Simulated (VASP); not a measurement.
# Al3H (Pm-3m) in VASP: a series of runs

The runs below take Al3H through relaxation of cell and atoms, single point, with PBE.

Everything below comes from runs of VASP 6.6.1. Logs are shortened: lines on timing, memory, paths and dates and some standing lists are left out, and cuts for length are marked.

## 1. The cell of the first run

Symmetry: Pm-3m, No. 221, cubic system. The conventional cell has a = 3.876 Å, b = 3.876 Å, c = 3.876 Å, α = 90.00°, β = 90.00°, γ = 90.00°. Al (site symmetry 4/mmm) has 8 Al at 2.74 Å and 4 H at 2.74 Å within 3.6 Å. H (site symmetry m-3m) has 12 Al at 2.74 Å within 3.6 Å.

The cell was generated, and may not be a known phase.

## 2. Relaxation of cell and atoms, PBE

Contents of INCAR:

```
  PREC = Accurate
  ENCUT = 600
  EDIFF = 1E-7
  ISMEAR = 0
  SIGMA = 0.1
  LREAL = F
  LASPH = T
  NELM = 60
  ALGO = Normal
  ISIF = 3
  LWAVE = F
  LCHARG = F
  GGA = PE
  IBRION = 2
  NSW = 100
  EDIFFG = -0.01
```

Contents of KPOINTS:

```
regular mesh
0
Gamma
  12 12 12
```

Contents of POSCAR:

```
Al3H
1.0
    3.8763050600      0.0000000000      0.0000000000
    0.0000000000      3.8763050600      0.0000000000
    0.0000000000      0.0000000000      3.8763050600
Al H
3 1
Direct
    0.0000000000      0.5000000000      0.5000000000
    0.5000000000      0.0000000000      0.5000000000
    0.5000000000      0.5000000000      0.0000000000
    0.0000000000      0.0000000000      0.0000000000
```

Potentials or basis: VASP PAW PBE potentials, release 64 (Al, H).

The run is started by

```
$ cat potpaw_PBE.64/Al/POTCAR potpaw_PBE.64/H/POTCAR > POTCAR
$ mpirun -np 1 vasp_std > vasp.out
```

OUTCAR:

```text
PREC = Accurate
   ENCUT = 600
   EDIFF = 1E-7
   ISMEAR = 0
   LREAL = F
   LASPH = T
   NELM = 60
   ISIF = 3
   GGA = PE
   IBRION = 2
   NSW = 100
   EDIFFG = -0.01

 ion  position               nearest neighbor table
   1  0.000  0.500  0.500-   2 2.74   3 2.74   3 2.74   2 2.74   2 2.74   3 2.74   3 2.74   2 2.74

   2  0.500  0.000  0.500-   1 2.74   3 2.74   3 2.74   1 2.74   3 2.74   3 2.74   1 2.74   1 2.74

   3  0.500  0.500  0.000-   1 2.74   2 2.74   1 2.74   2 2.74   2 2.74   2 2.74   1 2.74   1 2.74

   4  0.000  0.000  0.000-

  LATTYP: Found a simple cubic cell.
 ALAT       =     3.8763050600

  Lattice vectors:

 A1 = (   3.8763050600,   0.0000000000,   0.0000000000)
 A2 = (   0.0000000000,   3.8763050600,   0.0000000000)
 A3 = (   0.0000000000,   0.0000000000,   3.8763050600)

Analysis of symmetry for initial positions (statically):
=====================================================================
 Subroutine PRICEL returns:
 Original cell was already a primitive cell.

 Routine SETGRP: Setting up the symmetry group for a
 simple cubic supercell.

 Subroutine GETGRP returns: Found 48 space group operations
 (whereof 48 operations were pure point group operations)
 out of a pool of 48 trial point group operations.

The static configuration has the point symmetry O_h .

Analysis of symmetry for dynamics (positions and initial velocities):
=====================================================================
 Subroutine PRICEL returns:
 Original cell was already a primitive cell.

 Routine SETGRP: Setting up the symmetry group for a
 simple cubic supercell.

 Subroutine GETGRP returns: Found 48 space group operations
 (whereof 48 operations were pure point group operations)
 out of a pool of 48 trial point group operations.

The dynamic configuration has the point symmetry O_h .

 Subroutine INISYM returns: Found 48 space group operations
 (whereof 48 operations are pure point group operations),
 and found     1 'primitive' translations

----------------------------------------------------------------------------------------

                                     Primitive cell

  volume of cell :      58.2444

  direct lattice vectors                    reciprocal lattice vectors
     3.876305060  0.000000000  0.000000000     0.257977632  0.000000000  0.000000000
     0.000000000  3.876305060  0.000000000     0.000000000  0.257977632  0.000000000
     0.000000000  0.000000000  3.876305060     0.000000000  0.000000000  0.257977632

  length of vectors
     3.876305060  3.876305060  3.876305060     0.257977632  0.257977632  0.257977632

  position of ions in fractional coordinates (direct lattice)
     0.000000000  0.500000000  0.500000000
     0.500000000  0.000000000  0.500000000
     0.500000000  0.500000000  0.000000000
     0.000000000  0.000000000  0.000000000

  ion indices of the primitive-cell ions
   primitive index   ion index
                 1           1
                 2           2
                 3           3
                 4           4

----------------------------------------------------------------------------------------

 KPOINTS: regular mesh

Automatic generation of k-mesh.
 Grid dimensions read from file:
 generate k-points for:   12   12   12

 Generating k-lattice:

  Cartesian coordinates                     Fractional coordinates (reciprocal lattice)
     0.021498136  0.000000000  0.000000000     0.083333333  0.000000000  0.000000000
[... 71 lines left out ...]
   NUPDOWN=      -1.0000    fix difference up-down
   EMIN   =  10.00;   EMAX   =-10.00  energy-range for DOS
   EFERMI =   0.00;   METHOD = LEGACY
   ISMEAR =     0;   SIGMA  =   0.10  broadening in eV -4-tet -1-fermi 0-gaus
   EFERMI_NEDOS =   21; number of points for ismear=-14 and -15
   IALGO  =     38    algorithm
   IMIX   =      4    mixing-type and parameters
     AMIX     =   0.40;   BMIX     =  1.00
     AMIX_MAG =   1.60;   BMIX_MAG =  1.00
  volume/ion in A,a.u.               =      14.56        98.26
  Fermi-wavevector in a.u.,A,eV,Ry     =   0.909893  1.719448 11.264329  0.827905
  Thomas-Fermi vector in A             =   2.033991
   LORBIT       =      0    0 simple, 1 ext, 2 COOP (PROOUT), +10 PAW based schemes
   GGA     = PE    functional components
   LHFCALC =     F    Hartree Fock is set to
   AEXX    =    0.0000 exact exchange contribution
   IVDW    =     0    specifies the selected vdW correction
   LEPSILON=     F    determine dielectric tensor
   LRPA    =     F    only Hartree local field effects (RPA)
 conjugate gradient relaxation of ions
 non-spin polarized calculation
 Gauss-broadening in eV      SIGMA  =   0.10
  energy-cutoff  :      600.00
  volume of cell :       58.24
 maximum number of plane-waves:      1980
 NGX is ok and might be reduce to    32

--------------------------------------- Ionic step        1  -------------------------------------------

 number of electron      10.0000000 magnetization

 Free energy of the ion-electron system (eV)
  ---------------------------------------------------
  ext. energy  EPLUGINS =         0.00000000
  ---------------------------------------------------
  free energy    TOTEN  =       -12.69018419 eV

  energy without entropy =      -12.67711153  energy(sigma->0) =      -12.68364786

------------------------ aborting loop because EDIFF is reached ----------------------------------------

  FORCE on cell =-STRESS in cart. coord.  units (eV):
  Direction    XX          YY          ZZ          XY          YZ          ZX
  --------------------------------------------------------------------------------------
  -------------------------------------------------------------------------------------
  Total        0.4726456      0.4726456      0.4726456      0.0000000     -0.0000000     -0.0000000
  in kB       13.0014672     13.0014672     13.0014672      0.0000000     -0.0000000     -0.0000000
  external PRESSURE =      13.0014672 kB  Pullay stress =       0.0000000 kB

 VOLUME and BASIS-vectors are now :
 -----------------------------------------------------------------------------
  energy-cutoff  :      600.00
  volume of cell :       58.24
      direct lattice vectors                 reciprocal lattice vectors
     3.876305060  0.000000000  0.000000000     0.257977632  0.000000000  0.000000000
     0.000000000  3.876305060  0.000000000     0.000000000  0.257977632  0.000000000
     0.000000000  0.000000000  3.876305060     0.000000000  0.000000000  0.257977632

 POSITION                                       TOTAL-FORCE (eV/Angst)
 -----------------------------------------------------------------------------------
      0.00000      1.93815      1.93815         0.000000      0.000000      0.000000
      1.93815      0.00000      1.93815         0.000000      0.000000      0.000000
      1.93815      1.93815      0.00000         0.000000      0.000000      0.000000
      0.00000      0.00000      0.00000         0.000000      0.000000      0.000000
 -----------------------------------------------------------------------------------
    total drift:                               -0.000000     -0.000000     -0.000000

  FREE ENERGIE OF THE ION-ELECTRON SYSTEM (eV)
  ---------------------------------------------------
  free  energy   TOTEN  =       -12.6901841949 eV

  energy  without entropy=      -12.6771115301  energy(sigma->0) =      -12.68364786

--------------------------------------- Ionic step        2  -------------------------------------------

 number of electron      10.0000000 magnetization

 Free energy of the ion-electron system (eV)
  ---------------------------------------------------
  ext. energy  EPLUGINS =         0.00000000
  ---------------------------------------------------
  free energy    TOTEN  =       -12.69443644 eV

  energy without entropy =      -12.68093645  energy(sigma->0) =      -12.68768644

 E-fermi :   6.1593     XC(G=0):  -9.7677

 val. band max:        6.1537103460   @ k =   0.3333   0.1667   0.1667
 cond. band min:       6.1614040908   @ k =   0.2500   0.2500   0.0833
 fundamental gap:      0.0076937449
 Fermi energy:         6.1592998269

 k-point     1 :       0.0000    0.0000    0.0000
  band No.  band energies     occupation
      1      -4.2296      2.00000
      2       4.3680      2.00000
      3       4.7958      2.00000
      4       4.7958      2.00000
      5       4.7958      2.00000
      6       6.1910      0.65345
      7       6.1910      0.65345
      8      12.2629      0.00000
      9      13.4738      0.00000
[... 265 lines left out ...]
 k-point    24 :       0.4167    0.3333    0.0000
  band No.  band energies     occupation
      1      -1.5812      2.00000
      2       0.1194      2.00000
      3       1.6766      2.00000
      4       3.2380      2.00000
      5       6.9817      0.00000
      6       7.7493      0.00000
      7       9.0481      0.00000
      8       9.5764      0.00000
      9      10.2349      0.00000

 [... further k-points ...]

------------------------ aborting loop because EDIFF is reached ----------------------------------------

  FORCE on cell =-STRESS in cart. coord.  units (eV):
  Direction    XX          YY          ZZ          XY          YZ          ZX
  --------------------------------------------------------------------------------------
  -------------------------------------------------------------------------------------
  Total        0.0309612      0.0309612      0.0309612      0.0000000     -0.0000000     -0.0000000
  in kB        0.8372766      0.8372766      0.8372766      0.0000000     -0.0000000     -0.0000000
  external PRESSURE =       0.8372766 kB  Pullay stress =       0.0000000 kB

 VOLUME and BASIS-vectors are now :
 -----------------------------------------------------------------------------
  energy-cutoff  :      600.00
  volume of cell :       59.25
      direct lattice vectors                 reciprocal lattice vectors
     3.898401625  0.000000000 -0.000000000     0.256515387 -0.000000000  0.000000000
     0.000000000  3.898401625  0.000000000    -0.000000000  0.256515387  0.000000000
    -0.000000000 -0.000000000  3.898401625     0.000000000 -0.000000000  0.256515387

 POSITION                                       TOTAL-FORCE (eV/Angst)
 -----------------------------------------------------------------------------------
     -0.00000      1.94920      1.94920         0.000000      0.000000      0.000000
      1.94920      0.00000      1.94920         0.000000      0.000000      0.000000
      1.94920      1.94920      0.00000        -0.000000     -0.000000      0.000000
      0.00000      0.00000      0.00000         0.000000      0.000000      0.000000
 -----------------------------------------------------------------------------------
    total drift:                                0.000000     -0.000000     -0.000000

  FREE ENERGIE OF THE ION-ELECTRON SYSTEM (eV)
  ---------------------------------------------------
  free  energy   TOTEN  =       -12.6944364365 eV

  energy  without entropy=      -12.6809364496  energy(sigma->0) =      -12.68768644

 reached required accuracy - stopping structural energy minimisation
```

Run time: 43 s. Hardware: 1 thread of AMD EPYC 7R13 (Zen 3), shared host; peak memory 0.18 GiB.

Results:

| Item | Value |
| --- | --- |
| Free energy | -12.6944 eV |
| Relaxed volume | 14.81 Å³/atom |
| Relaxed cell | a = 3.898 Å, b = 3.898 Å, c = 3.898 Å, α = 90.00°, β = 90.00°, γ = 90.00° |
| Space group after relaxing (to 0.1 Å) | Pm-3m (No. 221) |
| Energy gained by relaxing | 1.1 meV/atom |
| Ionic steps | 2 |
| Pressure after relaxing | 0.1 GPa |
| Band gap on the k mesh | zero (bands 5 and 6 overlap by 4.34 eV) |

The path:
| step | energy change (eV) | largest force (eV/Å) | pressure (GPa) | volume (Å³) |
| --- | --- | --- | --- | --- |
| 1 | 0.0000 | 0.0000 | 1.30 | 58.24 |
| 2 | -0.0043 | 0.0000 | 0.08 | 59.25 |

Final structure:
```yaml
crystal:
  lattice:
    - [3.89840, 0.00000, 0.00000]
    - [0.00000, 3.89840, 0.00000]
    - [0.00000, 0.00000, 3.89840]
  atoms:
    - { symbol: Al, position: [0.00000, 0.50000, 0.50000] }
    - { symbol: Al, position: [0.50000, 0.00000, 0.50000] }
    - { symbol: Al, position: [0.50000, 0.50000, 0.00000] }
    - { symbol: H, position: [0.00000, 0.00000, 0.00000] }
```

(Part 1 of 2 ends here.)

The gap in the log of VASP goes by the Fermi energy; the results here count the filled bands.